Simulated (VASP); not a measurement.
Write the native input for VASP 6.6.1 that does the following.

```yaml
Task: G0W0 quasiparticle levels
Functional: PBEsol
Potentials_or_basis: VASP PAW PBE potentials, release 64 (Mg_GW, Se_GW)
Cutoff: 500 eV
k_mesh: 4 × 4 × 4
Occupations: gaussian, width 0.01 eV
Spin: no spin polarisation
Dipole_correction: no
GW_scheme: G0W0
GW_iterations: 1
Cutoff_of_the_response_function: 180
Frequency_points: 96
Empty_bands: 289
Further_INCAR_settings: ALGO = EVGW0; EDIFF = 1e-08; NBANDS = 293
```

The system is MgSe.

```
Mg Se
1.0
    -0.02865    2.96957    2.99822
     2.96957   -0.02865    2.99822
     2.94092    2.94092    0.00000
Mg Se
1 1
Cartesian
  0.0000 0.0000 -0.0108
  1.4705 1.4705 1.5099
```

One way to write it, as run:

POSCAR

```
MgSe
1.0
   -0.0286490142      2.9695676014      2.9982166157
    2.9695676014     -0.0286490142      2.9982166157
    2.9409185872      2.9409185872      0.0000000000
Mg Se
1 1
Direct
   -0.0018018236     -0.0018018236      0.0018018236
    0.2518018236      0.2518018236      0.2481981764
```

INCAR.step1

```
SYSTEM = MgSe
ALGO = Normal
EDIFF = 1E-8
ENCUT = 500
GGA = PS
ISMEAR = 0
LASPH = .TRUE.
LCHARG = .FALSE.
LREAL = .FALSE.
LWAVE = .TRUE.
NELM = 100
PREC = Accurate
SIGMA = 0.01
```

INCAR.step2

```
SYSTEM = MgSe
ALGO = Exact
EDIFF = 1E-8
ENCUT = 500
GGA = PS
ISMEAR = 0
ISTART = 1
LASPH = .TRUE.
LCHARG = .FALSE.
LOPTICS = .TRUE.
LREAL = .FALSE.
LWAVE = .TRUE.
NBANDS = 293
NELM = 1
PREC = Accurate
SIGMA = 0.01
```

INCAR.step3

```
SYSTEM = MgSe
ALGO = EVGW0
EDIFF = 1E-8
ENCUT = 500
ENCUTGW = 180.0
GGA = PS
ISMEAR = 0
ISTART = 1
LASPH = .TRUE.
LCHARG = .FALSE.
LREAL = .FALSE.
LWAVE = .FALSE.
NBANDS = 293
NBANDSGW = 12
NELMGW = 1
NOMEGA = 96
OMEGAMAX = 20
PREC = Accurate
PRECFOCK = Fast
SIGMA = 0.01
```

KPOINTS

```
k-points
0
G
  4 4 4
  0 0 0
```

Potentials or basis: VASP PAW PBE potentials, release 64 (Mg_GW, Se_GW).

Launch:

```sh
$ cat potpaw_PBE.64/Mg_GW/POTCAR potpaw_PBE.64/Se_GW/POTCAR > POTCAR
$ cp INCAR.step1 INCAR
$ mpirun -np 1 vasp_std > vasp.out
$ cp INCAR.step2 INCAR
$ mpirun -np 1 vasp_std > vasp.out
$ cp INCAR.step3 INCAR
$ mpirun -np 1 vasp_std > vasp.out
```

It gave:

```yaml
Quasiparticle_gap: 4.01 eV
Least_direct_quasiparticle_gap: 4.01 eV
Band_gap_of_the_starting_levels_on_the_mesh: 2.39 eV
Least_direct_gap_of_the_starting_levels_on_the_mesh: 2.39 eV
```

Caveat: the k points lie up to 0.46 Å⁻¹ apart; bands, screening cutoff and mesh are small and nothing is extrapolated, so the quasiparticle values aren't converged.

It took 11 min on 1 thread of AMD EPYC 9R45 96-Core Processor (Zen 5) (shared host), peak memory 0.91 GiB.
